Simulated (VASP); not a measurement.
Input of a VASP 6.6.1 run:

Contents of INCAR:

```
SYSTEM = S
PREC     = Accurate       ! precision mode
ENCUT    = 520            ! plane-wave cutoff, eV
EDIFF    = 1E-8           ! SCF threshold, eV
ISMEAR   = -1             ! smearing method
SIGMA    = 0.03           ! smearing width, eV
LREAL    = .False.        ! projectors in reciprocal space
LASPH    = .True.         ! aspherical terms in the spheres
NELM     = 60             ! most SCF steps
ALGO     = Normal         ! electronic algorithm
ISIF     = 2              ! what is computed and relaxed
LWAVE    = .False.        ! write WAVECAR
LCHARG   = .False.        ! write CHGCAR
GGA      = PE             ! functional
LEFG     = .True.       
NBANDS   = 9              ! bands
```

File KPOINTS:

```
Automatic mesh
0
Gamma
  16 16 16
  0 0 0
```

Contents of POSCAR:

```
S
1.0
    0.0000000000      1.9939585068      1.9939585068
    1.9939585068      0.0000000000      1.9939585068
    1.9939585068      1.9939585068      0.0000000000
S
1
Direct
    0.0000000000      0.0000000000      0.0000000000
```

Potentials or basis: VASP PAW PBE potentials, release 64 (S).

Run with:

```sh
$ cat potpaw_PBE.64/S/POTCAR > POTCAR
$ mpirun -np 1 vasp_std > vasp.out
```

Task: What does it give for the pressure?

Result: -0.1 GPa.

Task: What does it give for the band gap on the k mesh?

Result: Zero (band 3 reaches 10.61 eV, above the bottom of band 4 at 4.91 eV).

Caveat: without QUAD_EFG the Cq values of the log hold for a quadrupole moment of 1 mb, not for the nuclei.

Cost: the VASP run behind this needed 14 s of wall time on one MPI rank of Intel Xeon Platinum 8488C (Sapphire Rapids). The host was shared, so the time is rough.
